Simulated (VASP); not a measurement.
# InAs in VASP: notebook

InAs is run at these levels: PBE+D3(BJ); tasks: single point.

Program: VASP 6.6.1. These are calculated values, not measurements. Logs are shortened: lines on timing, memory, paths and dates and some standing lists are left out, and cuts for length are marked.

### Step 1. The cell of the first run

The cell holds a slab with vacuum, 4 atoms: a = 4.335 Å, b = 4.335 Å, c = 18.839 Å, α = 90.00°, β = 90.00°, γ = 120.00°.

### Step 2. Single point, PBE+D3(BJ)

Input file INCAR:

```
  PREC = Accurate
  ENCUT = 400
  EDIFF = 1E-6
  ISMEAR = 0
  SIGMA = 0.05
  LREAL = F
  LASPH = T
  NELM = 120
  ALGO = Normal
  ISIF = 2
  LWAVE = F
  LCHARG = T
  LDIPOL = T
  IDIPOL = 3
  DIPOL = 0.5 0.5 0.413
  GGA = PE
  IVDW = 12
  LELF = T
  LVHAR = T
  LVACPOTAV = T
  NBANDS = 26
  GGA_COMPAT = F
  NELMDL = -8
```

Input file KPOINTS:

```
Automatic mesh
0
Gamma
  6 6 1
```

Input file POSCAR:

```
InAs
1.0
    4.3353559979      0.0000000000      0.0000000000
   -2.1676779990      3.7545284287      0.0000000000
    0.0000000000      0.0000000000     18.8390615430
In As
2 2
Direct
    0.3333333333      0.6666666667      0.2744048986
    0.6666666667      0.3333333333      0.5880898854
    0.6666666667      0.3333333333      0.2388654015
    1.0000000000      0.0000000000      0.5525503883
```

Potentials or basis: VASP PAW PBE potentials, release 64 (In_d, As).

Started as:

```bash
$ cat potpaw_PBE.64/In_d/POTCAR potpaw_PBE.64/As/POTCAR > POTCAR
$ mpirun -np 1 vasp_std > vasp.out
```

OUTCAR:

```text
PREC = Accurate
   ENCUT = 400
   EDIFF = 1E-6
   ISMEAR = 0
   LREAL = F
   LASPH = T
   NELM = 120
   ISIF = 2
   GGA = PE
   IVDW = 12
   NELMDL = -8
 IVDW          = 12

 ion  position               nearest neighbor table
   1  0.333  0.667  0.274-   3 2.59   3 2.59   3 2.59
   2  0.667  0.333  0.588-   4 2.59   4 2.59   4 2.59
   3  0.667  0.333  0.239-   1 2.59   1 2.59   1 2.59
   4  0.000  0.000  0.553-   2 2.59   2 2.59   2 2.59

  LATTYP: Found a hexagonal cell.
 ALAT       =     4.3353559979
 C/A-ratio  =     4.3454474216

  Lattice vectors:

 A1 = (   4.3353559979,   0.0000000000,   0.0000000000)
 A2 = (  -2.1676779990,   3.7545284287,   0.0000000000)
 A3 = (   0.0000000000,   0.0000000000,  18.8390615430)

Analysis of symmetry for initial positions (statically):
=====================================================================
 Subroutine PRICEL returns:
 Original cell was already a primitive cell.

 Routine SETGRP: Setting up the symmetry group for a
 hexagonal supercell.

 Subroutine GETGRP returns: Found  6 space group operations
 (whereof  6 operations were pure point group operations)
 out of a pool of 24 trial point group operations.

The static configuration has the point symmetry C_3v.

Analysis of symmetry for dynamics (positions and initial velocities):
=====================================================================
 Subroutine PRICEL returns:
 Original cell was already a primitive cell.

 Routine SETGRP: Setting up the symmetry group for a
 hexagonal supercell.

 Subroutine GETGRP returns: Found  6 space group operations
 (whereof  6 operations were pure point group operations)
 out of a pool of 24 trial point group operations.

The dynamic configuration has the point symmetry C_3v.

 Subroutine INISYM returns: Found  6 space group operations
 (whereof  6 operations are pure point group operations),
 and found     1 'primitive' translations

----------------------------------------------------------------------------------------

                                     Primitive cell

  volume of cell :     306.6475

  direct lattice vectors                    reciprocal lattice vectors
     4.335355998  0.000000000  0.000000000     0.230661565  0.133172517  0.000000000
    -2.167677999  3.754528429  0.000000000     0.000000000  0.266345033  0.000000000
     0.000000000  0.000000000 18.839061543     0.000000000  0.000000000  0.053081200
[... 71 lines left out ...]
   LREAL  =      F    real-space projection
   EDIFFG = 0.1E-04   stopping-criterion for IOM
   NSW    =      0    number of steps for IOM
   IBRION =     -1    ionic relax: 0-MD 1-quasi-New 2-CG
   NFREE  =      0    steps in history (QN), initial steepest desc. (CG)
   ISIF   =      2    stress and relaxation
   ISYM   =      2    0-nonsym 1-usesym 2-fastsym
   POTIM  = 0.5000    time-step for ionic-motion
   TEBEG  =    0.0;   TEEND  =   0.0 temperature during run
   PSTRESS=    0.0 pullay stress
   NELECT =      36.0000    total number of electrons
   NUPDOWN=      -1.0000    fix difference up-down
   EMIN   =  10.00;   EMAX   =-10.00  energy-range for DOS
   EFERMI =   0.00;   METHOD = LEGACY
   ISMEAR =     0;   SIGMA  =   0.05  broadening in eV -4-tet -1-fermi 0-gaus
   EFERMI_NEDOS =   21; number of points for ismear=-14 and -15
   IALGO  =     38    algorithm
   IMIX   =      4    mixing-type and parameters
     AMIX     =   0.40;   BMIX     =  1.00
     AMIX_MAG =   1.60;   BMIX_MAG =  1.00
  volume/ion in A,a.u.               =      76.66       517.34
  Fermi-wavevector in a.u.,A,eV,Ry     =   0.801609  1.514821  8.742788  0.642577
  Thomas-Fermi vector in A             =   1.909128
   LORBIT       =      0    0 simple, 1 ext, 2 COOP (PROOUT), +10 PAW based schemes
   GGA     = PE    functional components
   LHFCALC =     F    Hartree Fock is set to
   AEXX    =    0.0000 exact exchange contribution
   IVDW    =    12    specifies the selected vdW correction
   LEPSILON=     F    determine dielectric tensor
   LRPA    =     F    only Hartree local field effects (RPA)
 non-spin polarized calculation
 Gauss-broadening in eV      SIGMA  =   0.05
  energy-cutoff  :      400.00
  volume of cell :      306.65
 maximum number of plane-waves:      5613
   NGX = 15   NGY = 15   NGZ = 61

 number of electron      36.0000000 magnetization

 dipolmoment           0.000000      0.000000     -0.153408 electrons x Angstroem

 Free energy of the ion-electron system (eV)
  ---------------------------------------------------
  ext. energy  EPLUGINS =         0.00000000
  ---------------------------------------------------
  free energy    TOTEN  =       -13.81535815 eV

  energy without entropy =      -13.81452265  energy(sigma->0) =      -13.81494040

 E-fermi :  -1.3125     XC(G=0):  -4.3315

 val. band max:       -1.3695517673   @ k =   0.0000   0.0000   0.0000
 cond. band min:      -1.2695897770   @ k =   0.0000   0.0000   0.0000
 fundamental gap:      0.0999619903
 Fermi energy:        -1.3125178245

 k-point     1 :       0.0000    0.0000    0.0000
  band No.  band energies     occupation
      1     -16.1989      2.00000
      2     -16.0845      2.00000
      3     -16.0845      2.00000
      4     -15.9986      2.00000
      5     -15.9986      2.00000
      6     -15.4582      2.00000
[... 192 lines left out ...]
     25       4.3673      0.00000
     26       4.7430      0.00000

------------------------ aborting loop because EDIFF is reached ----------------------------------------

 Edisp (eV)   -0.60819

 E8    (eV) :    -0.2872

  FORCE on cell =-STRESS in cart. coord.  units (eV):
  Direction    XX          YY          ZZ          XY          YZ          ZX
  --------------------------------------------------------------------------------------
  -------------------------------------------------------------------------------------
  Total      -0.00264    -0.00264    -0.36218     0.00000     0.00000     0.00000
  in kB      -0.01379    -0.01379    -1.89230     0.00000     0.00000     0.00000
  external pressure =       -0.64 kB  Pullay stress =        0.00 kB

 VOLUME and BASIS-vectors are now :
 -----------------------------------------------------------------------------
  energy-cutoff  :      400.00
  volume of cell :      306.65
      direct lattice vectors                 reciprocal lattice vectors
     4.335355998  0.000000000  0.000000000     0.230661565  0.133172517  0.000000000
    -2.167677999  3.754528429  0.000000000     0.000000000  0.266345033  0.000000000
     0.000000000  0.000000000 18.839061543     0.000000000  0.000000000  0.053081200

 POSITION                                       TOTAL-FORCE (eV/Angst)
 -----------------------------------------------------------------------------------
     -0.00000      2.50302      5.16953        -0.000000      0.000000      0.069429
      2.16768      1.25151     11.07906         0.000000      0.000000     -0.019725
      2.16768      1.25151      4.50000        -0.000000     -0.000000     -0.010877
      0.00000      0.00000     10.40953         0.000000     -0.000000     -0.038828
 -----------------------------------------------------------------------------------
    total drift:                                0.000002     -0.000001     -0.001771

  FREE ENERGIE OF THE ION-ELECTRON SYSTEM (eV)
  ---------------------------------------------------
  free  energy   TOTEN  =       -14.4235528872 eV

  energy  without entropy=      -14.4227173933  energy(sigma->0) =      -14.42313514

 vacuum level on the upper side and lower side of the slab         2.394         4.099
```

OSZICAR:

```text
N       E                     dE             d eps       ncg     rms          rms(c)
DAV:   1     0.249779638895E+03    0.24978E+03   -0.12961E+04   388   0.945E+02
DAV:   2     0.913123611091E+01   -0.24065E+03   -0.23539E+03   422   0.268E+02
DAV:   3    -0.138722546616E+02   -0.23003E+02   -0.22912E+02   450   0.109E+02
[... 16 lines left out ...]
DAV:  20    -0.138152891691E+02   -0.85294E-04   -0.42875E-06   332   0.855E-03    0.320E-03
DAV:  21    -0.138153357881E+02   -0.46619E-04   -0.19655E-06   328   0.690E-03    0.181E-03
DAV:  22    -0.138153522389E+02   -0.16451E-04   -0.84617E-07   318   0.450E-03    0.639E-04
DAV:  23    -0.138153574836E+02   -0.52447E-05   -0.42779E-07   314   0.228E-03    0.761E-04
DAV:  24    -0.138153581479E+02   -0.66433E-06   -0.68738E-08   308   0.143E-03
   1 F= -.14423553E+02 E0= -.14423135E+02  d E =-.835494E-03
```

Wall time 54 s (1 thread of Intel Xeon Platinum 8488C (Sapphire Rapids), shared host); peak memory 0.31 GiB.

What came out:

```yaml
Free_energy: -14.4236 eV
Largest_force: 0.069 eV/Å
Band_gap_on_the_k_mesh: 0.10 eV, direct
Dispersion_energy_per_atom: -0.152 eV
```

Forces in eV/Å, atoms in the order of the input:
```
In   0.000  0.000  0.069
In   0.000  0.000 -0.020
As   0.000  0.000 -0.011
As   0.000  0.000 -0.039
```

Caveat: spin-orbit coupling is left out, which moves the levels of the heavy elements.

### Step 3. Single point, PBE+D3(BJ)

Input file INCAR:

```
SYSTEM = InAs
PREC = Accurate
ENCUT = 400
EDIFF = 1E-6
ISMEAR = 0
SIGMA = 0.05
LREAL = .FALSE.
LASPH = .TRUE.
NELM = 120
ALGO = Normal
ISIF = 2
LWAVE = .FALSE.
LCHARG = .FALSE.
LDIPOL = .TRUE.
IDIPOL = 3
DIPOL = 0.5 0.5 0.373
GGA = PE
IVDW = 12
NBANDS = 26
GGA_COMPAT = .FALSE.
NELMDL = -8
```

Input file KPOINTS:

```
regular mesh
0
G
  6 6 1
  0 0 0
```

Input file POSCAR:

```
InAs
1.0
    4.3353559979      0.0000000000      0.0000000000
   -2.1676779990      3.7545284287      0.0000000000
    0.0000000000      0.0000000000     18.8390615430
In As
2 2
Direct
    0.3333333333      0.6666666667      0.2744048986
    0.3333333333      0.6666666667      0.5068756488
    0.6666666667      0.3333333333      0.2388654015
    0.6666666667      0.3333333333      0.4713361518
```

Potentials or basis: VASP PAW PBE potentials, release 64 (In_d, As).

Started as:

```bash
$ cat potpaw_PBE.64/In_d/POTCAR potpaw_PBE.64/As/POTCAR > POTCAR
$ mpirun -np 1 vasp_std > vasp.out
```

It took 63 s on 1 thread of Intel Xeon Platinum 8488C (Sapphire Rapids), shared host; peak memory 0.31 GiB.

Results (log left out):

| Item | Value |
| --- | --- |
| Free energy | -14.5094 eV |
| Largest force | 0.080 eV/Å |
| Band gap on the k mesh | 0.08 eV, indirect (least direct gap 0.21 eV) |
| Dispersion energy per atom | -0.184 eV |

Forces on the atoms (eV/Å):
```
In   0.000  0.000  0.058
In   0.000  0.000  0.080
As   0.000  0.000 -0.065
As   0.000  0.000 -0.074
```

Levels at points of the mesh, in eV from the valence-band top:
```
           k point  band 15  band 16  band 17  band 18  band 19  band 20  band 21  band 22
(0.00, 0.00, 0.00)    -0.83    -0.83    -0.13    -0.13     0.08     0.72     2.42     3.97
(0.50, 0.00, 0.00)    -2.07    -1.47    -1.37    -0.43     0.73     1.41     2.15     2.69
```

Caveat: spin-orbit coupling is left out, which moves the levels of the heavy elements.

### Step 4. Single point, PBE+D3(BJ)

Input file INCAR:

```
SYSTEM = InAs
ALGO     = Normal         ! electronic algorithm
DIPOL    = 0.5 0.5 0.387
EDIFF    = 1E-6           ! SCF threshold, eV
ENCUT    = 400            ! plane-wave cutoff, eV
GGA      = PE             ! functional
GGA_COMPAT= .FALSE.      
IDIPOL   = 3            
ISIF     = 2              ! what is computed and relaxed
ISMEAR   = 0              ! smearing method
IVDW     = 12             ! dispersion correction
LASPH    = .TRUE.         ! aspherical terms in the spheres
LCHARG   = .FALSE.        ! write CHGCAR
LDIPOL   = .TRUE.       
LREAL    = .FALSE.        ! projectors in reciprocal space
LWAVE    = .FALSE.        ! write WAVECAR
NBANDS   = 26             ! bands
NELM     = 120            ! most SCF steps
NELMDL   = -8           
PREC     = Accurate       ! precision mode
SIGMA    = 0.05           ! smearing width, eV
```

Input file KPOINTS:

```
k-points
0
G
  6 6 1
  0 0 0
```

Input file POSCAR:

```
InAs
1.0
    4.3353559979      0.0000000000      0.0000000000
   -2.1676779990      3.7545284287      0.0000000000
    0.0000000000      0.0000000000     18.8390615430
In As
2 2
Direct
    0.3333333333      0.6666666667      0.2744048986
    0.3333333333      0.6666666667      0.5350086850
    0.6666666667      0.3333333333      0.2388654015
    0.6666666667      0.3333333333      0.4994691880
```

Started as:

```bash
$ cat potpaw_PBE.64/In_d/POTCAR potpaw_PBE.64/As/POTCAR > POTCAR
$ mpirun -np 1 vasp_std > vasp.out
```

Wall time 67 s (1 thread of Intel Xeon Platinum 8488C (Sapphire Rapids), shared host); peak memory 0.31 GiB.

It converged, with:

```yaml
Free_energy: -14.4864 eV
Largest_force: 0.081 eV/Å
Band_gap_on_the_k_mesh: 0.10 eV, indirect (least direct gap 0.11 eV)
Dispersion_energy_per_atom: -0.170 eV
```

Forces in eV/Å, atoms in the order of the input:
```
In   0.000  0.000  0.081
In   0.000  0.000  0.010
As   0.000  0.000 -0.013
As   0.000  0.000 -0.078
```

Levels at points of the mesh, in eV from the valence-band top:
```csv
k point,band 15,band 16,band 17,band 18,band 19,band 20,band 21,band 22
"(0.00, 0.00, 0.00)",-0.76,-0.76,-0.01,-0.01,0.10,0.84,2.43,3.77
"(0.50, 0.00, 0.00)",-1.99,-1.29,-1.25,-0.42,0.89,1.59,2.09,2.75
```

Caveat: spin-orbit coupling is left out, which moves the levels of the heavy elements.

(Part 1 of 2 ends here.)
